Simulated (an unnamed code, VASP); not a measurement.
**One calculation of Pt2Rh, two programs**

```
Rh Pt
1.0
     5.11003    0.00000    0.00000
     0.00000    5.16812    0.00000
     0.00000    0.00000    3.57451
Rh Pt
2 4
Direct
  0.00000 0.00000 0.00000
  0.50000 0.50000 0.50000
  0.29000 0.31000 0.00000
  0.71000 0.69000 0.00000
  0.79000 0.19000 0.50000
  0.21000 0.81000 0.50000
```

Alike in both runs: task single point; functional LDA; k mesh 7 × 7 × 9; no spin polarisation.

|  | VASP | unnamed code |
| --- | --- | --- |
| version | VASP 6.6.1 | unnamed code |
| potentials or method | VASP PAW LDA potentials, release 64 (Rh_pv, Pt), cutoff 500 eV | PAW plane waves |
| occupations | fermi-dirac, width 0.1 eV | fermi-dirac |
| valence electrons in the cell | 70 | 106 |

```csv
,VASP,unnamed code,unnamed code less VASP
rms of the force components (eV/Å),0.687,0.670,-0.0173
```

LDA's correlation is that of Perdew and Zunger in VASP and of Perdew and Wang (1992) in the unnamed code. Atom by atom the forces differ by 0.017 eV/Å (rms over components). VASP's potentials hold 70 valence electrons a cell and the unnamed code's 106, so a difference there can come from the potentials and not from the codes.

Spin-orbit coupling is off throughout.
